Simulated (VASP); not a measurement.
# Sr (Pm-3m) in VASP: a series of runs

The runs below take Sr through single point, with LDA.

Everything below comes from runs of VASP 6.6.1. Logs are shortened: lines on timing, memory, paths and dates and some standing lists are left out, and cuts for length are marked.

## (1) The cell of the first run

It takes space group Pm-3m (No. 221, cubic). The conventional cell has a = 3.669 Å, b = 3.669 Å, c = 3.669 Å, α = 90.00°, β = 90.00°, γ = 90.00°. Sr (site symmetry m-3m) has 6 Sr at 3.67 Å within 4.8 Å.

This isn't the form of Sr at room conditions, which is fcc.

## (2) Single point, LDA (49.38 Å³/atom)

INCAR reads:

```
PREC = Accurate
ENCUT = 500
EDIFF = 1E-6
ISMEAR = -1
SIGMA = 0.1
LREAL = False
LASPH = True
NELM = 120
ALGO = Normal
ISIF = 2
LWAVE = False
LCHARG = False
GGA = CA
NBANDS = 11
GGA_COMPAT = False
```

KPOINTS reads:

```
Automatic mesh
0
Gamma
  10 10 10
```

POSCAR reads:

```
Sr
1.0
    3.6686451922      0.0000000000      0.0000000000
    0.0000000000      3.6686451922      0.0000000000
    0.0000000000      0.0000000000      3.6686451922
Sr
1
Direct
    0.0000000000      0.0000000000      0.0000000000
```

Potentials or basis: VASP PAW LDA potentials, release 64 (Sr_sv).

Started as:

```console
$ cat potpaw_LDA.64/Sr_sv/POTCAR > POTCAR
$ mpirun -np 1 vasp_std > vasp.out
```

OUTCAR:

```text
PREC = Accurate
   ENCUT = 500
   EDIFF = 1E-6
   ISMEAR = -1
   LREAL = False
   LASPH = True
   NELM = 120
   ISIF = 2
   GGA = CA

 ion  position               nearest neighbor table
   1  0.000  0.000  0.000-

  LATTYP: Found a simple cubic cell.
 ALAT       =     3.6686451922

  Lattice vectors:

 A1 = (   3.6686451922,   0.0000000000,   0.0000000000)
 A2 = (   0.0000000000,   3.6686451922,   0.0000000000)
 A3 = (   0.0000000000,   0.0000000000,   3.6686451922)

Analysis of symmetry for initial positions (statically):
=====================================================================
 Subroutine PRICEL returns:
 Original cell was already a primitive cell.

 Routine SETGRP: Setting up the symmetry group for a
 simple cubic supercell.

 Subroutine GETGRP returns: Found 48 space group operations
 (whereof 48 operations were pure point group operations)
 out of a pool of 48 trial point group operations.

The static configuration has the point symmetry O_h .

Analysis of symmetry for dynamics (positions and initial velocities):
=====================================================================
 Subroutine PRICEL returns:
 Original cell was already a primitive cell.

 Routine SETGRP: Setting up the symmetry group for a
 simple cubic supercell.

 Subroutine GETGRP returns: Found 48 space group operations
 (whereof 48 operations were pure point group operations)
 out of a pool of 48 trial point group operations.

The dynamic configuration has the point symmetry O_h .

 Subroutine INISYM returns: Found 48 space group operations
 (whereof 48 operations are pure point group operations),
 and found     1 'primitive' translations

----------------------------------------------------------------------------------------

                                     Primitive cell

  volume of cell :      49.3761

  direct lattice vectors                    reciprocal lattice vectors
     3.668645192  0.000000000  0.000000000     0.272580189  0.000000000  0.000000000
     0.000000000  3.668645192  0.000000000     0.000000000  0.272580189  0.000000000
     0.000000000  0.000000000  3.668645192     0.000000000  0.000000000  0.272580189

  length of vectors
     3.668645192  3.668645192  3.668645192     0.272580189  0.272580189  0.272580189

  position of ions in fractional coordinates (direct lattice)
     0.000000000  0.000000000  0.000000000

  ion indices of the primitive-cell ions
   primitive index   ion index
                 1           1

----------------------------------------------------------------------------------------

 KPOINTS: Automatic mesh

Automatic generation of k-mesh.
 Grid dimensions read from file:
 generate k-points for:   10   10   10

 Generating k-lattice:

  Cartesian coordinates                     Fractional coordinates (reciprocal lattice)
     0.027258019  0.000000000  0.000000000     0.100000000  0.000000000  0.000000000
     0.000000000  0.027258019  0.000000000     0.000000000  0.100000000  0.000000000
     0.000000000  0.000000000  0.027258019     0.000000000  0.000000000  0.100000000

  Length of vectors
     0.027258019  0.027258019  0.027258019

  Shift w.r.t. Gamma in fractional coordinates (k-lattice)
     0.000000000  0.000000000  0.000000000

 Subroutine IBZKPT returns following result:
 ===========================================

 Found     56 irreducible k-points:

 Following reciprocal coordinates:
            Coordinates               Weight
  0.000000  0.000000  0.000000      1.000000
  0.100000  0.000000  0.000000      6.000000
  0.200000  0.000000  0.000000      6.000000
  0.300000  0.000000  0.000000      6.000000
  0.400000  0.000000  0.000000      6.000000
  0.500000  0.000000  0.000000      3.000000
[... 16 lines left out ...]
  0.200000  0.100000  0.100000     24.000000
  0.300000  0.100000  0.100000     24.000000
 [... further k-points ...]
   k-points           NKPTS =     56   k-points in BZ     NKDIM =     56   number of bands    NBANDS=     11
   number of dos      NEDOS =    301   number of ions     NIONS =      1
   total plane-waves  NPLWV =  21952
   dimension x,y,z NGX =    28 NGY =   28 NGZ =   28
   dimension x,y,z NGXF=    56 NGYF=   56 NGZF=   56
   ions per type =               1
   NGX,Y,Z   is equivalent  to a cutoff of  12.69, 12.69, 12.69 a.u.
   NGXF,Y,Z  is equivalent  to a cutoff of  25.38, 25.38, 25.38 a.u.
 SYSTEM =  unknown system
   PREC   = accura    normal or accurate (medium, high low for compatibility)
   ISTART =      0    job   : 0-new  1-cont  2-samecut
   ICHARG =      2    charge: 1-file 2-atom 10-const
   ISPIN  =      1    spin polarized calculation?
   LNONCOLLINEAR =      F non collinear calculations
   LSORBIT =      F    spin-orbit coupling
   LASPH  =      T    aspherical Exc in radial PAW
   ENCUT  =  500.0 eV  36.75 Ry    6.06 a.u.   6.69  6.69  6.69*2*pi/ulx,y,z
   NELM   =    120;   NELMIN=  2; NELMDL= -5     # of ELM steps
   EDIFF  = 0.1E-05   stopping-criterion for ELM
   LREAL  =      F    real-space projection
   EDIFFG = 0.1E-04   stopping-criterion for IOM
   NSW    =      0    number of steps for IOM
   IBRION =     -1    ionic relax: 0-MD 1-quasi-New 2-CG
   NFREE  =      0    steps in history (QN), initial steepest desc. (CG)
   ISIF   =      2    stress and relaxation
   ISYM   =      2    0-nonsym 1-usesym 2-fastsym
   POTIM  = 0.5000    time-step for ionic-motion
   TEBEG  =    0.0;   TEEND  =   0.0 temperature during run
   PSTRESS=    0.0 pullay stress
   NELECT =      10.0000    total number of electrons
   NUPDOWN=      -1.0000    fix difference up-down
   EMIN   =  10.00;   EMAX   =-10.00  energy-range for DOS
   EFERMI =   0.00;   METHOD = LEGACY
   ISMEAR =    -1;   SIGMA  =   0.10  broadening in eV -4-tet -1-fermi 0-gaus
   EFERMI_NEDOS =   21; number of points for ismear=-14 and -15
   IALGO  =     38    algorithm
   IMIX   =      4    mixing-type and parameters
     AMIX     =   0.40;   BMIX     =  1.00
     AMIX_MAG =   1.60;   BMIX_MAG =  1.00
  volume/ion in A,a.u.               =      49.38       333.21
  Fermi-wavevector in a.u.,A,eV,Ry     =   0.961396  1.816776 12.575632  0.924283
  Thomas-Fermi vector in A             =   2.090765
   LORBIT       =      0    0 simple, 1 ext, 2 COOP (PROOUT), +10 PAW based schemes
   GGA     = CA    functional components
   LHFCALC =     F    Hartree Fock is set to
   AEXX    =    0.0000 exact exchange contribution
   IVDW    =     0    specifies the selected vdW correction
   LEPSILON=     F    determine dielectric tensor
   LRPA    =     F    only Hartree local field effects (RPA)
 non-spin polarized calculation
  energy-cutoff  :      500.00
  volume of cell :       49.38
 maximum number of plane-waves:      1269
 NGX is ok and might be reduce to    28

 number of electron      10.0000000 magnetization

 Free energy of the ion-electron system (eV)
  ---------------------------------------------------
  ext. energy  EPLUGINS =         0.00000000
  ---------------------------------------------------
  free energy    TOTEN  =        -1.53446614 eV

  energy without entropy =       -1.50131538  energy(sigma->0) =       -1.51789076

 E-fermi :   1.6210     XC(G=0):  -7.8852

 val. band max:        1.5857875112   @ k =   0.5000   0.1000   0.1000
 cond. band min:       1.6233869658   @ k =   0.5000   0.1000   0.0000
 fundamental gap:      0.0375994546
 Fermi energy:         1.6210074288

 k-point     1 :       0.0000    0.0000    0.0000
  band No.  band energies     occupation
      1     -34.8035      2.00000
      2     -16.6905      2.00000
      3     -16.6905      2.00000
      4     -16.6905      2.00000
      5      -1.9572      2.00000
      6       2.1895      0.00677
      7       2.1895      0.00677
      8       7.0890      0.00000
      9       7.0890      0.00000
     10       7.0890      0.00000
     11       9.8655      0.00000

 k-point     2 :       0.1000    0.0000    0.0000
  band No.  band energies     occupation
      1     -34.8003      2.00000
      2     -16.7357      2.00000
      3     -16.6867      2.00000
      4     -16.6867      2.00000
      5      -1.8063      2.00000
      6       2.2414      0.00403
      7       2.2855      0.00260
      8       6.7267      0.00000
      9       6.7267      0.00000
     10       7.1103      0.00000
     11       9.1747      0.00000

 k-point     3 :       0.2000    0.0000    0.0000
  band No.  band energies     occupation
      1     -34.7918      2.00000
      2     -16.8519      2.00000
      3     -16.6767      2.00000
      4     -16.6767      2.00000
      5      -1.3825      2.00000
      6       2.3845      0.00097
      7       2.4772      0.00038
      8       6.0500      0.00000
      9       6.0500      0.00000
     10       7.1669      0.00000
     11       8.1885      0.00000

 k-point     4 :       0.3000    0.0000    0.0000
  band No.  band energies     occupation
      1     -34.7812      2.00000
      2     -16.9913      2.00000
      3     -16.6642      2.00000
      4     -16.6642      2.00000
      5      -0.7592      2.00000
      6       2.4696      0.00041
      7       2.5779      0.00014
      8       5.4456      0.00000
      9       5.4456      0.00000
     10       7.2389      0.00000
     11       7.7970      0.00000
[... 239 lines left out ...]
 k-point    22 :       0.1000    0.1000    0.1000
  band No.  band energies     occupation
      1     -34.7938      2.00000
      2     -16.7327      2.00000
      3     -16.7251      2.00000
      4     -16.7251      2.00000
      5      -1.5075      2.00000
      6       2.4192      0.00068
      7       2.4192      0.00068
      8       6.1287      0.00000
      9       6.4911      0.00000
     10       6.4911      0.00000
     11       9.8089      0.00000

 k-point    23 :       0.2000    0.1000    0.1000
  band No.  band energies     occupation
      1     -34.7854      2.00000
      2     -16.8430      2.00000
      3     -16.7193      2.00000
      4     -16.7147      2.00000
      5      -1.0907      2.00000
      6       2.5633      0.00016
      7       2.6329      0.00008
      8       5.5269      0.00000
      9       5.7594      0.00000
     10       6.5296      0.00000
     11       8.9981      0.00000

 k-point    24 :       0.3000    0.1000    0.1000
  band No.  band energies     occupation
      1     -34.7749      2.00000
      2     -16.9809      2.00000
      3     -16.7062      2.00000
      4     -16.7018      2.00000
      5      -0.4777      2.00000
      6       2.5860      0.00013
      7       2.7669      0.00002
      8       5.0906      0.00000
      9       5.1946      0.00000
     10       6.6316      0.00000
     11       8.3783      0.00000

 [... further k-points ...]

------------------------ aborting loop because EDIFF is reached ----------------------------------------

  FORCE on cell =-STRESS in cart. coord.  units (eV):
  Direction    XX          YY          ZZ          XY          YZ          ZX
  --------------------------------------------------------------------------------------
  -------------------------------------------------------------------------------------
  Total       -0.0266560     -0.0266560     -0.0266560     -0.0000000      0.0000000     -0.0000000
  in kB       -0.8649435     -0.8649435     -0.8649435     -0.0000000      0.0000000     -0.0000000
  external PRESSURE =      -0.8649435 kB  Pullay stress =       0.0000000 kB

 VOLUME and BASIS-vectors are now :
 -----------------------------------------------------------------------------
  energy-cutoff  :      500.00
  volume of cell :       49.38
      direct lattice vectors                 reciprocal lattice vectors
     3.668645192  0.000000000  0.000000000     0.272580189  0.000000000  0.000000000
     0.000000000  3.668645192  0.000000000     0.000000000  0.272580189  0.000000000
     0.000000000  0.000000000  3.668645192     0.000000000  0.000000000  0.272580189

 POSITION                                       TOTAL-FORCE (eV/Angst)
 -----------------------------------------------------------------------------------
      0.00000      0.00000      0.00000         0.000000      0.000000      0.000000
 -----------------------------------------------------------------------------------
    total drift:                               -0.000000      0.000000     -0.000000

  FREE ENERGIE OF THE ION-ELECTRON SYSTEM (eV)
  ---------------------------------------------------
  free  energy   TOTEN  =        -1.5344661380 eV

  energy  without entropy=       -1.5013153764  energy(sigma->0) =       -1.51789076
```

Run time: 13 s. Hardware: 1 thread of Intel Xeon 8481C, shared host; peak memory 0.16 GiB.

What came out:

```yaml
Free_energy: -1.5345 eV
Pressure: -0.1 GPa
Band_gap_on_the_k_mesh: zero (bands 5 and 6 overlap by 0.59 eV)
```

Levels at points of the mesh, in eV from the Fermi level:
```csv
k point,band 1,band 2,band 3,band 4,band 5,band 6,band 7,band 8,band 9,band 10
"(0.00, 0.00, 0.00)",-36.42,-18.31,-18.31,-18.31,-3.58,0.57,0.57,5.47,5.47,5.47
"(0.50, 0.00, 0.00)",-36.39,-18.76,-18.27,-18.27,-1.23,0.06,1.20,3.29,3.29,5.70
"(0.50, 0.50, 0.00)",-36.36,-18.70,-18.70,-18.23,-0.70,0.78,2.83,2.83,3.79,3.79
"(0.50, 0.50, 0.50)",-36.32,-18.64,-18.64,-18.64,0.42,0.42,0.42,4.85,6.07,6.07
```

## (3) Single point, LDA (45.43 Å³/atom)

This run uses another cell than the first one, of 45.43 Å³/atom.

INCAR reads:

```
SYSTEM = Sr
PREC = Accurate
ENCUT = 500
EDIFF = 1E-6
ISMEAR = -1
SIGMA = 0.1
LREAL = .False.
LASPH = .True.
NELM = 120
ALGO = Normal
ISIF = 2
LWAVE = .False.
LCHARG = .False.
NBANDS = 11
GGA_COMPAT = .False.
```

KPOINTS reads:

```
regular mesh
0
Gamma
  10 10 10
  0 0 0
```

POSCAR reads:

```
Sr
1.0
    3.5680833213      0.0000000000      0.0000000000
    0.0000000000      3.5680833213      0.0000000000
    0.0000000000      0.0000000000      3.5680833213
Sr
1
Direct
    0.0000000000      0.0000000000      0.0000000000
```

Potentials or basis: VASP PAW LDA potentials, release 64 (Sr_sv).

Started as:

```console
$ cat potpaw_LDA.64/Sr_sv/POTCAR > POTCAR
$ mpirun -np 1 vasp_std > vasp.out
```

It took 11 s on 1 thread of Intel Xeon 8481C, shared host; peak memory 0.15 GiB.

Results (log left out):

* Free energy: -1.5268 eV
* Pressure: 0.7 GPa
* Band gap on the k mesh: zero (bands 5 and 6 overlap by 0.50 eV)

Levels at points of the mesh, in eV from the Fermi level:
```csv
k point,band 2,band 3,band 4,band 5,band 6,band 7,band 8,band 9
"(0.00, 0.00, 0.00)",-18.15,-18.15,-18.15,-3.66,0.53,0.53,5.86,5.86
"(0.50, 0.00, 0.00)",-18.73,-18.10,-18.10,-1.18,0.19,1.21,3.46,3.46
"(0.50, 0.50, 0.00)",-18.65,-18.65,-18.05,-0.86,0.89,3.17,3.17,4.01
"(0.50, 0.50, 0.50)",-18.57,-18.57,-18.57,0.34,0.34,0.34,4.97,6.74
```

## (4) Single point, LDA (53.33 Å³/atom)

This run uses another cell than the first one, of 53.33 Å³/atom.

INCAR reads:

```
  PREC = Accurate
  ENCUT = 500
  EDIFF = 1E-6
  ISMEAR = -1
  SIGMA = 0.1
  LREAL = F
  LASPH = T
  NELM = 120
  ALGO = Normal
  ISIF = 2
  LWAVE = F
  LCHARG = F
  NBANDS = 11
  GGA_COMPAT = F
```

KPOINTS reads:

```
regular mesh
0
Gamma
  10 10 10
```

POSCAR reads:

```
Sr
1.0
    3.7639770214      0.0000000000      0.0000000000
    0.0000000000      3.7639770214      0.0000000000
    0.0000000000      0.0000000000      3.7639770214
Sr
1
Direct
    0.0000000000      0.0000000000      0.0000000000
```

Started as:

```console
$ cat potpaw_LDA.64/Sr_sv/POTCAR > POTCAR
$ mpirun -np 1 vasp_std > vasp.out
```

Wall time 11 s (1 thread of Intel Xeon 8481C, shared host); peak memory 0.16 GiB.

It converged, with:

```yaml
Free_energy: -1.5255 eV
Pressure: -0.6 GPa
Band_gap_on_the_k_mesh: zero (bands 5 and 6 overlap by 0.66 eV)
```

Levels at points of the mesh, in eV from the Fermi level:
```
           k point  band 3  band 4  band 5  band 6  band 7  band 8
(0.00, 0.00, 0.00)  -18.45  -18.45   -3.50    0.60    0.60    5.13
(0.50, 0.00, 0.00)  -18.42  -18.42   -1.27   -0.03    1.19    3.15
(0.50, 0.50, 0.00)  -18.76  -18.39   -0.56    0.68    2.54    2.54
(0.50, 0.50, 0.50)  -18.72  -18.72    0.48    0.48    0.48    4.74
```

## (5) Overview

```tsv
cell	gap on the mesh (eV)	pressure (GPa)
a = 3.669 Å, 1 atom	none	-0.1
a = 3.568 Å, 1 atom	none	0.7
a = 3.764 Å, 1 atom	none	-0.6
```

Alike in all rows: task single point; level LDA; potentials or basis VASP PAW LDA potentials, release 64 (Sr_sv); no spin polarisation; k mesh 10 × 10 × 10; cutoff (eV) 500; smearing fermi-dirac 0.1 eV.

Total energies depend on the potentials used, so only differences within one code and one set of settings carry meaning.

The gap in the log of VASP goes by the Fermi energy; the results here count the filled bands.